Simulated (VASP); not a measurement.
Input of a VASP 6.6.1 run:

The input INCAR:

```
PREC     = Accurate       # precision mode
ENCUT    = 900            # plane-wave cutoff, eV
EDIFF    = 1E-8           # SCF threshold, eV
ISMEAR   = 0              # smearing method
SIGMA    = 0.02           # smearing width, eV
LREAL    = F              # projectors in reciprocal space
LASPH    = T              # aspherical terms in the spheres
NELM     = 100            # most SCF steps
ALGO     = Normal         # electronic algorithm
ISIF     = 2              # what is computed and relaxed
LWAVE    = F              # write WAVECAR
LCHARG   = F              # write CHGCAR
ISPIN    = 2              # spin polarisation
MAGMOM   = 7 0            # initial moments
LORBIT   = 11             # projections on sites
LMAXMIX  = 6              # l up to which the mixer works
GGA      = PE             # functional
NBANDS   = 22             # bands
ADDGRID  = F
```

File KPOINTS:

```
regular mesh
0
Gamma
  8 8 8
```

The input POSCAR:

```
CmAs
1.0
    0.0000000000      2.9505000000      2.9505000000
    2.9505000000      0.0000000000      2.9505000000
    2.9505000000      2.9505000000      0.0000000000
Cm As
1 1
Direct
    0.5000000000      0.5000000000      0.5000000000
    0.0000000000      0.0000000000      0.0000000000
```

Potentials or basis: VASP PAW PBE potentials, release 64 (Cm, As).

Command:

```console
$ cat potpaw_PBE.64/Cm/POTCAR potpaw_PBE.64/As/POTCAR > POTCAR
$ mpirun -np 1 vasp_std > vasp.out
```

**Question.** What does it give for the pressure?

**Answer.** 0.7 GPa.

**Question.** What does it give for the band gap on the k mesh?

**Answer.** Zero (filled and empty bands overlap).

Caveat: the magnetic or orbital state may not be the lowest; spin-orbit coupling is left out, which moves the levels of the heavy elements.

The PBE single point behind this (2 atoms in its input) took 6.9 min of wall time on one MPI rank of AMD EPYC 7R13 (Zen 3). The host was shared with other jobs, which can slow a run.
